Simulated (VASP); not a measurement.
Sc:

```
CELL_PARAMETERS angstrom
3.30900 0.00000 0.00000
-1.65450 2.86568 0.00000
0.00000 0.00000 5.27330
ATOMIC_POSITIONS crystal
Sc 0.33333 0.66667 0.25000
Sc 0.66667 0.33333 0.75000
```

Base run:

* Program: VASP 6.6.1
* Functional: PBE
* Potentials or basis: VASP PAW PBE potentials, release 64 (Sc_sv)
* Cutoff: 500 eV
* k mesh: 9 × 9 × 5
* Occupations: methfessel-paxton, width 0.05 eV
* Spin: no spin polarisation

Its results: band gap on the k mesh zero (bands 11 and 12 overlap by 1.11 eV); pressure -0.7 GPa.

Problem. The run is repeated on the same cell with these changes: functional from PBE to BLYP. What comes out?

Solution. Band gap on the k mesh zero (bands 11 and 12 overlap by 1.12 eV); pressure 0.0 GPa.

BLYP binds less tightly than PBE, so the same cell stands under more pressure.

Caveats: the PAW data sets were made with another functional, which shifts forces and pressure a little (at least some runs).

Wall time of the runs with 2 atoms in the input: BLYP single point, 33 s; PBE single point, 36 s. They ran on one MPI rank of Intel Xeon 8481C. Launch command: `mpirun -np 1 vasp_std > vasp.out`. Each time covers all that its run computed. The hosts were shared with other jobs, which can slow a run.
